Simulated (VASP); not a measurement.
# TiTe2 (P-3m1) in VASP: relaxation of cell and atoms with PBEsol

Aim: the relaxation of cell and atoms of TiTe2 with PBEsol.

All numbers are computed with VASP 6.6.1; they aren't measurements. Logs are shortened: lines on timing, memory, paths and dates and some standing lists are left out, and cuts for length are marked.

### 1 The cell of the first run

It takes space group P-3m1 (No. 164, trigonal). Conventional cell: a = 3.946 Å, b = 3.946 Å, c = 6.403 Å, α = 90.00°, β = 90.00°, γ = 120.00°. Ti (site symmetry -3m) has 6 Te at 2.77 Å within 3.7 Å. Te (site symmetry 3m) has 3 Ti at 2.77 Å within 3.7 Å.

### 2 Relaxation of cell and atoms, PBEsol

Input file INCAR:

```
PREC = Accurate ; ENCUT = 600
EDIFF = 1E-6 ; ISMEAR = 0
SIGMA = 0.1 ; LREAL = F
LASPH = T ; NELM = 100
ALGO = Normal ; ISIF = 3
LWAVE = F ; LCHARG = F
GGA = PS ; IBRION = 2
NSW = 80 ; EDIFFG = -0.01
```

Input file KPOINTS:

```
Automatic mesh
0
Gamma
  12 12 8
```

Input file POSCAR:

```
TiTe2
1.0
    3.9456863568      0.0000000000      0.0000000000
   -1.9728431784      3.4170646204      0.0000000000
    0.0000000000      0.0000000000      6.4033444352
Ti Te
1 2
Direct
    0.0000000000      0.0000000000      0.0000000000
    0.6666666667      0.3333333333      0.7531560945
    0.3333333333      0.6666666667      0.2468439055
```

Potentials or basis: VASP PAW PBE potentials, release 64 (Ti_sv, Te).

Launch:

```bash
> cat potpaw_PBE.64/Ti_sv/POTCAR potpaw_PBE.64/Te/POTCAR > POTCAR
> mpirun -np 1 vasp_std > vasp.out
```

OUTCAR:

```text
PREC = Accurate
   ENCUT = 600
   EDIFF = 1E-6
   ISMEAR = 0
   LREAL = F
   LASPH = T
   NELM = 100
   ISIF = 3
   GGA = PS
   IBRION = 2
   NSW = 80
   EDIFFG = -0.01

 ion  position               nearest neighbor table
   1  0.000  0.000  0.000-   2 2.77   3 2.77   2 2.77   3 2.77   2 2.77   3 2.77
   2  0.667  0.333  0.753-   1 2.77   1 2.77   1 2.77
   3  0.333  0.667  0.247-   1 2.77   1 2.77   1 2.77

  LATTYP: Found a hexagonal cell.
 ALAT       =     3.9456863568
 C/A-ratio  =     1.6228721333

  Lattice vectors:

 A1 = (   3.9456863568,   0.0000000000,   0.0000000000)
 A2 = (  -1.9728431784,   3.4170646204,   0.0000000000)
 A3 = (   0.0000000000,   0.0000000000,   6.4033444352)

Analysis of symmetry for initial positions (statically):
=====================================================================
 Subroutine PRICEL returns:
 Original cell was already a primitive cell.

 Routine SETGRP: Setting up the symmetry group for a
 hexagonal supercell.

 Subroutine GETGRP returns: Found 12 space group operations
 (whereof 12 operations were pure point group operations)
 out of a pool of 24 trial point group operations.

The static configuration has the point symmetry D_3d.

Analysis of symmetry for dynamics (positions and initial velocities):
=====================================================================
 Subroutine PRICEL returns:
 Original cell was already a primitive cell.

 Routine SETGRP: Setting up the symmetry group for a
 hexagonal supercell.

 Subroutine GETGRP returns: Found 12 space group operations
 (whereof 12 operations were pure point group operations)
 out of a pool of 24 trial point group operations.

The dynamic configuration has the point symmetry D_3d.

 Subroutine INISYM returns: Found 12 space group operations
 (whereof 12 operations are pure point group operations),
 and found     1 'primitive' translations

----------------------------------------------------------------------------------------

                                     Primitive cell

  volume of cell :      86.3341

  direct lattice vectors                    reciprocal lattice vectors
     3.945686357  0.000000000  0.000000000     0.253441330  0.146324420  0.000000000
    -1.972843178  3.417064620  0.000000000     0.000000000  0.292648841  0.000000000
     0.000000000  0.000000000  6.403344435     0.000000000  0.000000000  0.156168391

  length of vectors
     3.945686357  3.945686357  6.403344435     0.292648841  0.292648841  0.156168391

  position of ions in fractional coordinates (direct lattice)
     0.000000000  0.000000000  0.000000000
     0.666666667  0.333333333  0.753156094
     0.333333333  0.666666667  0.246843906

  ion indices of the primitive-cell ions
   primitive index   ion index
                 1           1
                 2           2
                 3           3

----------------------------------------------------------------------------------------

 KPOINTS: Automatic mesh

Automatic generation of k-mesh.
 Grid dimensions read from file:
 generate k-points for:   12   12    8

 Generating k-lattice:

  Cartesian coordinates                     Fractional coordinates (reciprocal lattice)
     0.021120111  0.012193702  0.000000000     0.083333333  0.000000000  0.000000000
     0.000000000  0.024387403  0.000000000     0.000000000  0.083333333  0.000000000
     0.000000000  0.000000000  0.019521049     0.000000000  0.000000000  0.125000000

  Length of vectors
     0.024387403  0.024387403  0.019521049

  Shift w.r.t. Gamma in fractional coordinates (k-lattice)
     0.000000000  0.000000000  0.000000000

 Subroutine IBZKPT returns following result:
 ===========================================

 Found    131 irreducible k-points:

 Following reciprocal coordinates:
            Coordinates               Weight
  0.000000  0.000000  0.000000      1.000000
  0.083333 -0.000000  0.000000      6.000000
  0.166667  0.000000  0.000000      6.000000
  0.250000 -0.000000  0.000000      6.000000
  0.333333  0.000000  0.000000      6.000000
  0.416667  0.000000  0.000000      6.000000
[... 16 lines left out ...]
  0.166667  0.000000  0.125000      6.000000
  0.000000  0.166667  0.125000      6.000000
 [... further k-points ...]
   k-points           NKPTS =    131   k-points in BZ     NKDIM =    131   number of bands    NBANDS=     16
   number of dos      NEDOS =    301   number of ions     NIONS =      3
   total plane-waves  NPLWV =  55296
   dimension x,y,z NGX =    32 NGY =   32 NGZ =   54
   dimension x,y,z NGXF=    64 NGYF=   64 NGZF=  108
   ions per type =               1   2
   NGX,Y,Z   is equivalent  to a cutoff of  13.48, 13.48, 14.02 a.u.
   NGXF,Y,Z  is equivalent  to a cutoff of  26.97, 26.97, 28.04 a.u.
 SYSTEM =  unknown system
   PREC   = accura    normal or accurate (medium, high low for compatibility)
   ISTART =      0    job   : 0-new  1-cont  2-samecut
   ICHARG =      2    charge: 1-file 2-atom 10-const
   ISPIN  =      1    spin polarized calculation?
   LNONCOLLINEAR =      F non collinear calculations
   LSORBIT =      F    spin-orbit coupling
   LASPH  =      T    aspherical Exc in radial PAW
   ENCUT  =  600.0 eV  44.10 Ry    6.64 a.u.   7.88  7.88 12.79*2*pi/ulx,y,z
   NELM   =    100;   NELMIN=  2; NELMDL= -5     # of ELM steps
   EDIFF  = 0.1E-05   stopping-criterion for ELM
   LREAL  =      F    real-space projection
   EDIFFG = -.1E-01   stopping-criterion for IOM
   NSW    =     80    number of steps for IOM
   IBRION =      2    ionic relax: 0-MD 1-quasi-New 2-CG
   NFREE  =      1    steps in history (QN), initial steepest desc. (CG)
   ISIF   =      3    stress and relaxation
   ISYM   =      2    0-nonsym 1-usesym 2-fastsym
   POTIM  = 0.5000    time-step for ionic-motion
   TEBEG  =    0.0;   TEEND  =   0.0 temperature during run
   PSTRESS=    0.0 pullay stress
   NELECT =      24.0000    total number of electrons
   NUPDOWN=      -1.0000    fix difference up-down
   EMIN   =  10.00;   EMAX   =-10.00  energy-range for DOS
   EFERMI =   0.00;   METHOD = LEGACY
   ISMEAR =     0;   SIGMA  =   0.10  broadening in eV -4-tet -1-fermi 0-gaus
   EFERMI_NEDOS =   21; number of points for ismear=-14 and -15
   IALGO  =     38    algorithm
   IMIX   =      4    mixing-type and parameters
     AMIX     =   0.40;   BMIX     =  1.00
     AMIX_MAG =   1.60;   BMIX_MAG =  1.00
  volume/ion in A,a.u.               =      28.78       194.20
  Fermi-wavevector in a.u.,A,eV,Ry     =   1.068442  2.019063 15.531986  1.141569
  Thomas-Fermi vector in A             =   2.204090
   LORBIT       =      0    0 simple, 1 ext, 2 COOP (PROOUT), +10 PAW based schemes
   GGA     = PS    functional components
   LHFCALC =     F    Hartree Fock is set to
   AEXX    =    0.0000 exact exchange contribution
   IVDW    =     0    specifies the selected vdW correction
   LEPSILON=     F    determine dielectric tensor
   LRPA    =     F    only Hartree local field effects (RPA)
 conjugate gradient relaxation of ions
 non-spin polarized calculation
 Gauss-broadening in eV      SIGMA  =   0.10
  energy-cutoff  :      600.00
  volume of cell :       86.33
 maximum number of plane-waves:      2910
   NGX = 15   NGY = 15   NGZ = 25

--------------------------------------- Ionic step        1  -------------------------------------------

 number of electron      24.0000002 magnetization

 Free energy of the ion-electron system (eV)
  ---------------------------------------------------
  ext. energy  EPLUGINS =         0.00000000
  ---------------------------------------------------
  free energy    TOTEN  =       -17.33450021 eV

  energy without entropy =      -17.32727990  energy(sigma->0) =      -17.33089006

------------------------ aborting loop because EDIFF is reached ----------------------------------------

  FORCE on cell =-STRESS in cart. coord.  units (eV):
  Direction    XX          YY          ZZ          XY          YZ          ZX
  --------------------------------------------------------------------------------------
  -------------------------------------------------------------------------------------
  Total       -2.2974089     -2.2974089      0.1399179      0.0000000      0.0000000     -0.0000000
  in kB      -42.6350004    -42.6350004      2.5965770      0.0000000      0.0000000     -0.0000000
  external PRESSURE =     -27.5578079 kB  Pullay stress =       0.0000000 kB
[... 22 lines left out ...]
  energy  without entropy=      -17.3272798965  energy(sigma->0) =      -17.33089006

--------------------------------------- Ionic step        2  -------------------------------------------

 number of electron      24.0000002 magnetization

 E-fermi :   6.6994     XC(G=0):  -9.9520

 val. band max:        6.6969837097   @ k =   0.3333   0.0000   0.5000
 cond. band min:       6.7345765207   @ k =   0.0000   0.4167   0.1250
 fundamental gap:      0.0375928110
 Fermi energy:         6.6993849278

 k-point     1 :       0.0000    0.0000    0.0000
  band No.  band energies     occupation
      1     -50.5363      2.00000
      2     -26.9105      2.00000
      3     -26.9105      2.00000
      4     -26.8745      2.00000
      5      -5.8425      2.00000
      6      -4.2142      2.00000
[... 8 lines left out ...]
     15       7.6031      0.00000
     16      10.0204      0.00000
[... 504 lines left out ...]
  FREE ENERGIE OF THE ION-ELECTRON SYSTEM (eV)
  ---------------------------------------------------
  free  energy   TOTEN  =       -17.4467355639 eV

  energy  without entropy=      -17.4387641629  energy(sigma->0) =      -17.44274986

[... ionic steps 4 to 16 ...]

--------------------------------------- Ionic step       17  -------------------------------------------

 number of electron      23.9999999 magnetization

------------------------ aborting loop because EDIFF is reached ----------------------------------------

  FORCE on cell =-STRESS in cart. coord.  units (eV):
  Direction    XX          YY          ZZ          XY          YZ          ZX
  --------------------------------------------------------------------------------------
  -------------------------------------------------------------------------------------
  Total       -0.1021464     -0.1021464     -0.0039300      0.0000000     -0.0000000      0.0000000
  in kB       -2.1425217     -2.1425217     -0.0824316      0.0000000     -0.0000000      0.0000000
  external PRESSURE =      -1.4558250 kB  Pullay stress =       0.0000000 kB
[... 59 lines left out ...]
  energy  without entropy=      -17.5385668590  energy(sigma->0) =      -17.54155024

--------------------------------------- Ionic step       19  -------------------------------------------

 number of electron      23.9999999 magnetization

 Free energy of the ion-electron system (eV)
  ---------------------------------------------------
  ext. energy  EPLUGINS =         0.00000000
  ---------------------------------------------------
  free energy    TOTEN  =       -17.54456085 eV

  energy without entropy =      -17.53862796  energy(sigma->0) =      -17.54159441

 E-fermi :   7.3331     XC(G=0): -10.2577

 val. band max:        7.3286193712   @ k =   0.3333   0.0000   0.5000
 cond. band min:       7.3340630970   @ k =   0.4167   0.0000   0.2500
 fundamental gap:      0.0054437258
 Fermi energy:         7.3331129023

 k-point     1 :       0.0000    0.0000    0.0000
  band No.  band energies     occupation
      1     -49.7912      2.00000
      2     -26.1574      2.00000
      3     -26.1574      2.00000
      4     -26.1254      2.00000
      5      -5.3921      2.00000
      6      -3.7633      2.00000
[... 8 lines left out ...]
     15       8.6306      0.00000
     16      10.5291      0.00000
[... 467 lines left out ...]
  FREE ENERGIE OF THE ION-ELECTRON SYSTEM (eV)
  ---------------------------------------------------
  free  energy   TOTEN  =       -17.5445608520 eV

  energy  without entropy=      -17.5386279641  energy(sigma->0) =      -17.54159441

 reached required accuracy - stopping structural energy minimisation
```

Run time: 19 min. Hardware: 1 thread of AMD EPYC 9R45 (Zen 5), shared host; peak memory 0.39 GiB.

Results:

```yaml
Free_energy: -17.5446 eV
Relaxed_volume: 25.40 Å³/atom
Relaxed_cell: a = 3.697 Å, b = 3.697 Å, c = 6.439 Å, α = 90.00°, β = 90.00°, γ = 120.00°
Space_group_after_relaxing_to_0.1_Å: P-3m1 (No. 164)
Energy_gained_by_relaxing: 70.0 meV/atom
Ionic_steps: 19
Pressure_after_relaxing: 0.0 GPa
Largest_force_after_relaxing: 0.005 eV/Å
Band_gap_on_the_k_mesh: zero (bands 12 and 13 overlap by 0.84 eV)
```

Forces on the atoms (eV/Å):
```
Ti   0.000  0.000  0.000
Te   0.000  0.000 -0.005
Te   0.000  0.000  0.005
```

The path:
```
step  energy change (eV)  largest force (eV/Å)  pressure (GPa)  volume (Å³)
   1              0.0000                0.3394           -2.76        86.33
   2             -0.1091                0.7654            1.05        80.25
   3             -0.1122                0.8556            1.85        79.17
   4             -0.1885                0.3635            0.58        78.58
   5             -0.1976                0.1373            0.05        78.30
   6             -0.1976                0.1182            0.02        78.27
   7             -0.1997                0.0982           -0.15        78.32
   8             -0.2030                0.0391           -0.68        78.43
   9             -0.2043                0.0580           -0.54        78.17
  10             -0.2067                0.1142           -0.10        77.39
  11             -0.2042                0.2207            0.85        75.83
  12             -0.2070                0.1469            0.18        76.95
  13             -0.2082                0.1168            0.14        76.72
  14             -0.2094                0.0241            0.07        76.03
  15             -0.2095                0.0347            0.11        76.10
  16             -0.2098                0.0076           -0.07        76.29
  17             -0.2098                0.0071           -0.15        76.39
  18             -0.2100                0.0007           -0.05        76.27
  19             -0.2101                0.0051            0.01        76.21
```

Final structure:
```xyz
3
Lattice="3.6969 0.0000 0.0000 -1.8485 3.2016 0.0000 0.0000 0.0000 6.4386" Properties=species:S:1:pos:R:3 pbc="T T T"
Ti    0.0000    0.0000    0.0000
Te    1.8485    1.0672    4.7150
Te    0.0000    2.1344    1.7236
```

Levels at points of the mesh, in eV from the Fermi level:
| k point | band 9 | band 10 | band 11 | band 12 | band 13 | band 14 | band 15 | band 16 |
| --- | --- | --- | --- | --- | --- | --- | --- | --- |
| (0.00, 0.00, 0.00) | -1.60 | 0.23 | 0.44 | 0.44 | 0.62 | 1.30 | 1.30 | 3.20 |
| (0.50, 0.00, 0.00) | -2.89 | -2.52 | -1.73 | -1.11 | -0.04 | 1.28 | 1.63 | 2.45 |
| (0.00, 0.00, 0.50) | -1.52 | -1.52 | 0.43 | 0.43 | 0.92 | 0.92 | 1.07 | 3.71 |
| (0.50, 0.00, 0.50) | -2.57 | -2.05 | -0.97 | -0.47 | -0.40 | 1.28 | 1.62 | 2.68 |

Caveat: the PAW data sets were made with another functional, which shifts forces and pressure a little; spin-orbit coupling is left out, which moves the levels of the heavy elements; this functional lacks dispersion, which binds layers or chains, so the pressure and a relaxed spacing across them are unreliable.
